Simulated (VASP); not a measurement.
# Ni3O2 (R-3m) in VASP: single point with PBEsol

Aim: the single point of Ni3O2 with PBEsol.

All numbers are computed with VASP 6.6.1; they aren't measurements. Logs are shortened: lines on timing, memory, paths and dates and some standing lists are left out, and cuts for length are marked.

### Step 1. The cell of the first run

Symmetry: R-3m, No. 166, trigonal system. The conventional cell has a = 5.710 Å, b = 5.710 Å, c = 5.759 Å, α = 90.00°, β = 90.00°, γ = 120.00°. Ni (site symmetry 2/m) has 2 O at 1.77 Å within 2.3 Å. O (site symmetry 3m) has 3 Ni at 1.77 Å within 2.3 Å.

### Step 2. Single point, PBEsol

INCAR

```
SYSTEM = Ni3O2
PREC     = Accurate       ! precision mode
ENCUT    = 520            ! plane-wave cutoff, eV
EDIFF    = 1E-6           ! SCF threshold, eV
ISMEAR   = -1             ! smearing method
SIGMA    = 0.15           ! smearing width, eV
LREAL    = .False.        ! projectors in reciprocal space
LASPH    = .True.         ! aspherical terms in the spheres
NELM     = 60             ! most SCF steps
ALGO     = Normal         ! electronic algorithm
ISIF     = 2              ! what is computed and relaxed
LWAVE    = .False.        ! write WAVECAR
LCHARG   = .True.         ! write CHGCAR
GGA      = PS             ! functional
LELF     = .True.         ! ELF
LVHAR    = .True.       
NBANDS   = 29             ! bands
```

KPOINTS

```
regular mesh
0
Gamma
  12 12 12
  0 0 0
```

POSCAR

```
Ni3O2
1.0
    2.8548497698      1.6482482830      1.9196006780
   -2.8548497698      1.6482482830      1.9196006780
    0.0000000000     -3.2964965662      1.9196006779
Ni O
3 2
Direct
    0.5000000000     -0.0000014191      1.0000014191
    1.0000014191      0.5000000000     -0.0000014191
   -0.0000014191      1.0000014191      0.5000000000
    0.2771997102      0.2771997102      0.2771997102
    0.7228002898      0.7228002898      0.7228002898
```

Potentials or basis: VASP PAW PBE potentials, release 64 (Ni, O).

On the command line:

```
$ cat potpaw_PBE.64/Ni/POTCAR potpaw_PBE.64/O/POTCAR > POTCAR
$ mpirun -np 1 vasp_std > vasp.out
```

OUTCAR:

```text
SYSTEM = Ni3O2
   PREC = Accurate
   ENCUT = 520
   EDIFF = 1E-6
   ISMEAR = -1
   LREAL = .False.
   LASPH = .True.
   NELM = 60
   ISIF = 2
   GGA = PS

 ion  position               nearest neighbor table
   1  0.500  1.000  0.000-   4 1.77   5 1.77   2 2.53   3 2.53   2 2.53   3 2.53   3 2.85   3 2.85
                             2 2.85   2 2.85
   2  0.000  0.500  1.000-   4 1.77   5 1.77   1 2.53   3 2.53   1 2.53   3 2.53   3 2.85   3 2.85
                             1 2.85   1 2.85
   3  1.000  0.000  0.500-   4 1.77   5 1.77   1 2.53   2 2.53   1 2.53   2 2.53   2 2.85   1 2.85
                             1 2.85   2 2.85
   4  0.277  0.277  0.277-   3 1.77   2 1.77   1 1.77
   5  0.723  0.723  0.723-   3 1.77   2 1.77   1 1.77

  LATTYP: Found a trigonal (rhomboedric) cell.
 ALAT       =     3.8146764441
 COS(alpha) =    -0.1201626799

  Lattice vectors:

 A1 = (   2.8548497698,   1.6482482830,   1.9196006780)
 A2 = (  -2.8548497698,   1.6482482830,   1.9196006780)
 A3 = (   0.0000000000,  -3.2964965662,   1.9196006779)

Analysis of symmetry for initial positions (statically):
=====================================================================
 Subroutine PRICEL returns:
 Original cell was already a primitive cell.

 Routine SETGRP: Setting up the symmetry group for a
 trigonal (rhombohedral) supercell.

 Subroutine GETGRP returns: Found 12 space group operations
 (whereof 12 operations were pure point group operations)
 out of a pool of 12 trial point group operations.

The static configuration has the point symmetry D_3d.

Analysis of symmetry for dynamics (positions and initial velocities):
=====================================================================
 Subroutine PRICEL returns:
 Original cell was already a primitive cell.

 Routine SETGRP: Setting up the symmetry group for a
 trigonal (rhombohedral) supercell.

 Subroutine GETGRP returns: Found 12 space group operations
 (whereof 12 operations were pure point group operations)
 out of a pool of 12 trial point group operations.

The dynamic configuration has the point symmetry D_3d.

 Subroutine INISYM returns: Found 12 space group operations
 (whereof 12 operations are pure point group operations),
 and found     1 'primitive' translations

----------------------------------------------------------------------------------------

                                     Primitive cell

  volume of cell :      54.1961

  direct lattice vectors                    reciprocal lattice vectors
     2.854849770  1.648248283  1.919600678     0.175140564  0.101117452  0.173647226
    -2.854849770  1.648248283  1.919600678    -0.175140564  0.101117452  0.173647226
     0.000000000 -3.296496566  1.919600678     0.000000000 -0.202234904  0.173647226

  length of vectors
     3.814676444  3.814676444  3.814676444     0.266556402  0.266556402  0.266556402

  position of ions in fractional coordinates (direct lattice)
     0.500000000  0.999998581  0.000001419
     0.000001419  0.500000000  0.999998581
     0.999998581  0.000001419  0.500000000
     0.277199710  0.277199710  0.277199710
     0.722800290  0.722800290  0.722800290

  ion indices of the primitive-cell ions
   primitive index   ion index
                 1           1
                 2           2
                 3           3
                 4           4
                 5           5

----------------------------------------------------------------------------------------

 KPOINTS: regular mesh

Automatic generation of k-mesh.
 Grid dimensions read from file:
 generate k-points for:   12   12   12

 Generating k-lattice:

  Cartesian coordinates                     Fractional coordinates (reciprocal lattice)
     0.014595047  0.008426454  0.014470602     0.083333333  0.000000000  0.000000000
    -0.014595047  0.008426454  0.014470602     0.000000000  0.083333333  0.000000000
     0.000000000 -0.016852909  0.014470602    -0.000000000 -0.000000000  0.083333333

  Length of vectors
     0.022213034  0.022213034  0.022213034

  Shift w.r.t. Gamma in fractional coordinates (k-lattice)
     0.000000000  0.000000000  0.000000000

 Subroutine IBZKPT returns following result:
 ===========================================

 Found    189 irreducible k-points:

 Following reciprocal coordinates:
            Coordinates               Weight
  0.000000  0.000000  0.000000      1.000000
  0.083333  0.000000 -0.000000      6.000000
  0.166667  0.000000  0.000000      6.000000
  0.250000  0.000000  0.000000      6.000000
  0.333333  0.000000 -0.000000      6.000000
  0.416667  0.000000  0.000000      6.000000
[... 16 lines left out ...]
  0.500000  0.166667  0.000000     12.000000
 -0.416667  0.166667 -0.000000     12.000000
 [... further k-points ...]
   k-points           NKPTS =    189   k-points in BZ     NKDIM =    189   number of bands    NBANDS=     29
   number of dos      NEDOS =    301   number of ions     NIONS =      5
   total plane-waves  NPLWV =  21952
   dimension x,y,z NGX =    28 NGY =   28 NGZ =   28
   dimension x,y,z NGXF=    56 NGYF=   56 NGZF=   56
   ions per type =               3   2
   NGX,Y,Z   is equivalent  to a cutoff of  12.20, 12.20, 12.20 a.u.
   NGXF,Y,Z  is equivalent  to a cutoff of  24.41, 24.41, 24.41 a.u.
 SYSTEM =  Ni3O2
   PREC   = accura    normal or accurate (medium, high low for compatibility)
   ISTART =      0    job   : 0-new  1-cont  2-samecut
   ICHARG =      2    charge: 1-file 2-atom 10-const
   ISPIN  =      1    spin polarized calculation?
   LNONCOLLINEAR =      F non collinear calculations
   LSORBIT =      F    spin-orbit coupling
   LASPH  =      T    aspherical Exc in radial PAW
   ENCUT  =  520.0 eV  38.22 Ry    6.18 a.u.   7.09  7.09  7.09*2*pi/ulx,y,z
   NELM   =     60;   NELMIN=  2; NELMDL= -5     # of ELM steps
   EDIFF  = 0.1E-05   stopping-criterion for ELM
   LREAL  =      F    real-space projection
   EDIFFG = 0.1E-04   stopping-criterion for IOM
   NSW    =      0    number of steps for IOM
   IBRION =     -1    ionic relax: 0-MD 1-quasi-New 2-CG
   NFREE  =      0    steps in history (QN), initial steepest desc. (CG)
   ISIF   =      2    stress and relaxation
   ISYM   =      2    0-nonsym 1-usesym 2-fastsym
   POTIM  = 0.5000    time-step for ionic-motion
   TEBEG  =    0.0;   TEEND  =   0.0 temperature during run
   PSTRESS=    0.0 pullay stress
   NELECT =      42.0000    total number of electrons
   NUPDOWN=      -1.0000    fix difference up-down
   EMIN   =  10.00;   EMAX   =-10.00  energy-range for DOS
   EFERMI =   0.00;   METHOD = LEGACY
   ISMEAR =    -1;   SIGMA  =   0.15  broadening in eV -4-tet -1-fermi 0-gaus
   EFERMI_NEDOS =   21; number of points for ismear=-14 and -15
   IALGO  =     38    algorithm
   IMIX   =      4    mixing-type and parameters
     AMIX     =   0.40;   BMIX     =  1.00
     AMIX_MAG =   1.60;   BMIX_MAG =  1.00
  volume/ion in A,a.u.               =      10.84        73.15
  Fermi-wavevector in a.u.,A,eV,Ry     =   1.503726  2.841629 30.765365  2.261191
  Thomas-Fermi vector in A             =   2.614798
   LORBIT       =      0    0 simple, 1 ext, 2 COOP (PROOUT), +10 PAW based schemes
   GGA     = PS    functional components
   LHFCALC =     F    Hartree Fock is set to
   AEXX    =    0.0000 exact exchange contribution
   IVDW    =     0    specifies the selected vdW correction
   LEPSILON=     F    determine dielectric tensor
   LRPA    =     F    only Hartree local field effects (RPA)
 non-spin polarized calculation
  energy-cutoff  :      520.00
  volume of cell :       54.20
 maximum number of plane-waves:      1490
   NGX = 15   NGY = 15   NGZ = 15

 number of electron      42.0000002 magnetization

 Free energy of the ion-electron system (eV)
  ---------------------------------------------------
  ext. energy  EPLUGINS =         0.00000000
  ---------------------------------------------------
  free energy    TOTEN  =       -31.22520712 eV

  energy without entropy =      -30.87913263  energy(sigma->0) =      -31.05216988

 E-fermi :   6.0466     XC(G=0): -12.0677

 val. band max:        6.0445297865   @ k =  -0.3333   0.4167   0.0833
 cond. band min:       6.0495798388   @ k =  -0.2500  -0.4167   0.1667
 fundamental gap:      0.0050500524
 Fermi energy:         6.0465896936

 k-point     1 :       0.0000    0.0000    0.0000
  band No.  band energies     occupation
      1     -14.0618      2.00000
      2     -12.6565      2.00000
      3      -1.1339      2.00000
      4      -1.1339      2.00000
      5      -0.6719      2.00000
      6       1.2700      2.00000
[... 21 lines left out ...]
     28      18.0129      0.00000
     29      18.0129      0.00000

 k-point     2 :       0.0833    0.0000   -0.0000
  band No.  band energies     occupation
      1     -14.0382      2.00000
      2     -12.6804      2.00000
      3      -1.1094      2.00000
      4      -1.1090      2.00000
      5      -0.6282      2.00000
      6       1.2243      2.00000
[... 21 lines left out ...]
     28      17.8751      0.00000
     29      17.9807      0.00000

 k-point     3 :       0.1667    0.0000    0.0000
  band No.  band energies     occupation
      1     -13.9688      2.00000
      2     -12.7506      2.00000
      3      -1.0373      2.00000
      4      -1.0369      2.00000
      5      -0.4998      2.00000
      6       1.0504      2.00000
[... 21 lines left out ...]
     28      17.6373      0.00000
     29      17.8437      0.00000

 k-point     4 :       0.2500    0.0000    0.0000
  band No.  band energies     occupation
      1     -13.8584      2.00000
      2     -12.8622      2.00000
      3      -0.9284      2.00000
      4      -0.9182      2.00000
      5      -0.2955      2.00000
      6       0.7596      2.00000
[... 21 lines left out ...]
     28      17.5980      0.00000
     29      17.6007      0.00000

 k-point     5 :       0.3333    0.0000   -0.0000
  band No.  band energies     occupation
      1     -13.7145      2.00000
      2     -13.0071      2.00000
      3      -0.8013      2.00000
      4      -0.7580      2.00000
      5      -0.0323      2.00000
      6       0.4369      2.00000
[... 21 lines left out ...]
     28      17.2905      0.00000
     29      17.8801      0.00000
[... 510 lines left out ...]
     28      16.5194      0.00000
     29      17.1757      0.00000

 k-point    22 :       0.4167    0.1667    0.0000
  band No.  band energies     occupation
      1     -13.4938      2.00000
      2     -13.2025      2.00000
      3      -1.1366      2.00000
      4      -0.6599      2.00000
      5       0.2574      2.00000
      6       0.7218      2.00000
[... 21 lines left out ...]
     28      16.4050      0.00000
     29      17.4833      0.00000

 k-point    23 :       0.5000    0.1667    0.0000
  band No.  band energies     occupation
      1     -13.3891      2.00000
      2     -13.3053      2.00000
      3      -0.9775      2.00000
      4      -0.5936      2.00000
      5       0.1255      2.00000
      6       0.4449      2.00000
[... 21 lines left out ...]
     28      16.3205      0.00000
     29      17.6753      0.00000

 k-point    24 :      -0.4167    0.1667   -0.0000
  band No.  band energies     occupation
      1     -13.5273      2.00000
      2     -13.1685      2.00000
      3      -0.8142      2.00000
      4      -0.5672      2.00000
      5       0.0286      2.00000
      6       0.1500      2.00000
[... 21 lines left out ...]
     28      16.2110      0.00000
     29      17.6590      0.00000

 [... further k-points ...]

------------------------ aborting loop because EDIFF is reached ----------------------------------------

  FORCE on cell =-STRESS in cart. coord.  units (eV):
  Direction    XX          YY          ZZ          XY          YZ          ZX
  --------------------------------------------------------------------------------------
  -------------------------------------------------------------------------------------
  Total        0.2755708      0.2755708      0.0294765     -0.0000000      0.0000000      0.0000000
  in kB        8.1465893      8.1465893      0.8714014     -0.0000000      0.0000000      0.0000000
  external PRESSURE =       5.7215267 kB  Pullay stress =       0.0000000 kB

 VOLUME and BASIS-vectors are now :
 -----------------------------------------------------------------------------
  energy-cutoff  :      520.00
  volume of cell :       54.20
      direct lattice vectors                 reciprocal lattice vectors
     2.854849770  1.648248283  1.919600678     0.175140564  0.101117452  0.173647226
    -2.854849770  1.648248283  1.919600678    -0.175140564  0.101117452  0.173647226
     0.000000000 -3.296496566  1.919600678     0.000000000 -0.202234904  0.173647226

 POSITION                                       TOTAL-FORCE (eV/Angst)
 -----------------------------------------------------------------------------------
     -1.42742      2.47237      2.87940        -0.000000      0.000000      0.000000
     -1.42742     -2.47237      2.87940        -0.000000      0.000000      0.000000
      2.85484     -0.00000      2.87940         0.000000      0.000000     -0.000000
      0.00000     -0.00000      1.59634        -0.000000     -0.000000      0.049854
      0.00000     -0.00000      4.16246        -0.000000      0.000000     -0.049854
 -----------------------------------------------------------------------------------
    total drift:                                0.000000     -0.000000      0.000000

  FREE ENERGIE OF THE ION-ELECTRON SYSTEM (eV)
  ---------------------------------------------------
  free  energy   TOTEN  =       -31.2252071239 eV

  energy  without entropy=      -30.8791326270  energy(sigma->0) =      -31.05216988
```

It took 5.2 min on 1 thread of Intel Xeon Platinum 8259CL at 2.50GHz (Skylake/Cascade Lake), shared host; peak memory 0.33 GiB.

What came out:

* Free energy: -31.2252 eV
* Pressure: 0.6 GPa
* Largest force: 0.050 eV/Å
* Band gap on the k mesh: zero (bands 21 and 22 overlap by 0.89 eV)

Forces in eV/Å, atoms in the order of the input:
```
Ni   0.000  0.000  0.000
Ni   0.000  0.000  0.000
Ni   0.000  0.000  0.000
O    0.000  0.000  0.050
O    0.000  0.000 -0.050
```

Caveat: the PAW data sets were made with another functional, which shifts forces and pressure a little; the run has no spin polarisation. With open d or f shells a metallic result of PBEsol can be an artefact of self-interaction; +U or a hybrid may open a gap.
